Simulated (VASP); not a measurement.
Mn: vibrations by perturbation theory with PBE

Crystal: Mn.

```
CELL_PARAMETERS angstrom
2.48365 0.00000 0.00000
-1.24182 2.15090 0.00000
0.00000 0.00000 4.02620
ATOMIC_POSITIONS crystal
Mn 0.33333 0.66667 0.25000
Mn 0.66667 0.33333 0.75000
```

This isn't the form of Mn at room conditions, which is a 58-atom cubic cell.

```
Program                : VASP 6.6.1
Task                   : vibrations by perturbation theory
Functional             : PBE
Potentials or basis    : VASP PAW PBE potentials, release 64 (Mn_pv)
Cutoff                 : 500 eV
k mesh                 : 10 × 10 × 6
Occupations            : fermi-dirac, width 0.05 eV
Spin                   : collinear spin, ferromagnetic start
Starting moments       : [4.0, 4.0] μB
Dipole correction      : no
Further INCAR settings : ALGO = Normal; EDIFF = 1e-08; IBRION = 8; NSW = 1
```

* Net moment: 0.00 μB per cell
* Valence electrons inside the program's atomic spheres: Mn 11.98
* Highest phonon frequency at Γ: 152 cm⁻¹

Phonon frequencies in cm⁻¹ (negative: imaginary):
```csv
q point,frequencies
"(0.000, 0.000, 0.000)",0 0 0 78 152 152
```

It took 12 min on 1 thread of AMD EPYC 9755 128-Core Processor, with other jobs on the host, peak memory 0.36 GiB.

Caveat: the cell stands under pressure or tension, which shifts response properties; the moments typed at the start vanished in this run.
